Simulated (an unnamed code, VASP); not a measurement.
**Si in VASP and in the unnamed code**

```
Si
1.0
     0.00000    2.71055    2.71055
     2.71055    0.00000    2.71055
     2.71055    2.71055    0.00000
Si
2
Direct
  0.00000 0.00000 0.00000
  0.25000 0.25000 0.25000
```

Alike in both runs: task relaxation of cell and atoms; functional PBE; dispersion D3(BJ); k mesh 12 × 12 × 12; occupations gaussian, width 0.02 eV; no spin polarisation.

```csv
,VASP,unnamed code
version,VASP 6.6.1,unnamed code
potentials or method,"VASP PAW PBE potentials, release 64 (Si)","scalar-relativistic, plane waves, PAW"
plane-wave cutoff (eV),500,420
valence electrons in the cell,8,8
```

The unnamed code gave:

| Quantity | Value |
| --- | --- |
| gap on the k mesh at the Fermi level, each at its own relaxed structure (eV) | 0.56 |
| relaxed volume (Å³/atom) | 19.91 |
| relaxed length of the cell vector where the two differ most in proportion (Å) | 3.833 |

Estimate VASP's values.

gap on the k mesh at the Fermi level, each at its own relaxed structure (eV): 0.56; relaxed volume (Å³/atom): 19.90; relaxed length of the cell vector where the two differ most in proportion (Å): 3.832.

Cost of the runs:

|  | VASP | unnamed code |
| --- | --- | --- |
| wall time | not given | 2.6 s |
| run on | 1 core | 2 threads |
| processor | Intel Xeon 8259CL | AMD EPYC 7R43 (Zen 3) |
| launch command | `mpirun -np 1 vasp_std > vasp.out` | `dft run input.yaml --threads 2 --pin off --max-ram 5120MiB --backend cpu --events-out ev --progress --plain --runs-dir out` |

Each time is that of a single run on a shared host, so it is rough. The unnamed code's time covers its whole relaxation, of 2 steps. The unnamed code was a development build.
